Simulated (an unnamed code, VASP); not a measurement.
**WSe3: VASP beside the unnamed code**

```
W Se
1.0
     3.34303    0.00000    0.00000
     0.00000    7.85746    0.00000
     0.00000    0.00000    7.88769
W Se
2 6
Direct
  0.50000 0.50000 0.52847
  0.00000 0.00000 0.47153
  0.00000 0.50000 0.77236
  0.50000 0.00000 0.22764
  0.00000 0.68214 0.34207
  0.50000 0.81786 0.65793
  0.00000 0.31786 0.34207
  0.50000 0.18214 0.65793
```

Change from the starting cell: species swapped into the InAu3 type (Pmmn, No. 59).

Alike in both runs: functional PBE; k mesh 6 × 2 × 2; occupations gaussian, width 0.1 eV; no spin polarisation.

The unnamed code relaxed the structure, and its values are those at the end. VASP's run is a single point on that final structure, the one shown.

```csv
,VASP,unnamed code
version,VASP 6.6.1,unnamed code
potentials or method,"VASP PAW PBE potentials, release 64 (W_sv, Se)","scalar-relativistic, plane waves, PAW"
plane-wave cutoff (eV),520,420
valence electrons in the cell,64,124
```

The unnamed code gave:

* gap on the k mesh at the Fermi level (eV): none
* pressure (GPa): 0.1
* rms of the force components (eV/Å): 0.005

Task: Estimate VASP's values.

Result: gap on the k mesh at the Fermi level (eV): none; pressure (GPa): 0.2; rms of the force components (eV/Å): 0.017.

A gap of «none» marks a metal or a gap that the smearing closes. With one functional, cell and mesh, what is left measures potentials, basis and numerics. VASP's potentials hold 64 valence electrons a cell and the unnamed code's 124, so a difference there can come from the potentials and not from the codes.

The k mesh is coarse, so the values compare programs but aren't converged. Spin-orbit coupling is off throughout.

Time and hardware:

|  | VASP | unnamed code |
| --- | --- | --- |
| wall time | not given | 95 s |
| run on | 1 core | 1 thread |
| processor | Intel Xeon Platinum 8488C (Sapphire Rapids) | Arm Neoverse V2 |
| launch command | `mpirun -np 1 vasp_std > vasp.out` | `dft run input.yaml --threads 1 --pin off --max-ram 2560MiB --backend cpu --events-out ev --progress --plain --runs-dir out` |

Each run was timed once on a shared host, so it is rough. The unnamed code's time covers its whole relaxation, of 8 steps. The unnamed code was a development build. These times show the scale of the cost.
